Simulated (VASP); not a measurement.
# MoW14 (a cell with a defect): single point with PBE

System: MoW14 (a cell with a defect).

```
W Mo
1.0
     6.32000    0.00000    0.00000
     0.00000    6.32000    0.00000
     0.00000    0.00000    6.32000
W Mo
14 1
Direct
  0.00262 0.00262 0.00249
  0.49772 0.00220 0.00228
  0.00220 0.49772 0.00228
  0.00232 0.00232 0.49768
  0.49751 0.00262 0.49738
  0.74984 0.25029 0.24971
  0.00262 0.49751 0.49738
  0.25029 0.74984 0.24971
  0.25029 0.25029 0.75016
  0.49772 0.49772 0.49780
  0.74978 0.74978 0.24996
  0.74978 0.25004 0.75022
  0.25004 0.74978 0.75022
  0.74971 0.74971 0.75029
  0.49755 0.49755 0.00245
```

- Program: VASP 6.6.1
- Task: single point
- Functional: PBE
- Potentials or basis: VASP PAW PBE potentials, release 64 (W_sv, Mo_sv)
- Cutoff: 520 eV
- k mesh: 3 × 3 × 3
- Occupations: gaussian, width 0.1 eV
- Spin: no spin polarisation
- Dipole correction: no
- Further INCAR settings: LREAL = Auto; ALGO = Normal; EDIFF = 1e-07; NBANDS = 118

```yaml
Pressure: -0.4 GPa
Largest_force: 0.031 eV/Å
```

Forces in eV/Å, atoms in the order of the input:
```
W    0.018  0.018  0.017
W    0.000  0.000  0.000
W    0.000  0.000  0.000
W    0.004  0.004 -0.004
W   -0.017  0.018 -0.018
W    0.000  0.004 -0.004
W    0.018 -0.017 -0.018
W    0.004  0.000 -0.004
W    0.004  0.004  0.000
W    0.000  0.000  0.000
W   -0.001 -0.001 -0.001
W   -0.001  0.001  0.001
W    0.001 -0.001  0.001
W   -0.017 -0.017  0.017
Mo  -0.012 -0.012  0.012
```

Stress tensor (GPa, compression positive):
```
-0.39  0.05 -0.05
 0.05 -0.39 -0.05
-0.05 -0.05 -0.39
```

Levels at points of the mesh, in eV from the Fermi level:
```csv
k point,band 103,band 104,band 105,band 106,band 107,band 108
"(0.00, 0.00, 0.00)",-0.11,-0.05,-0.05,1.07,1.07,1.08
```

It took 8.6 min on 1 thread of AMD EPYC (Zen 3) (shared host), peak memory 0.36 GiB.

Caveat: spin-orbit coupling is left out, which moves the levels of the heavy elements.
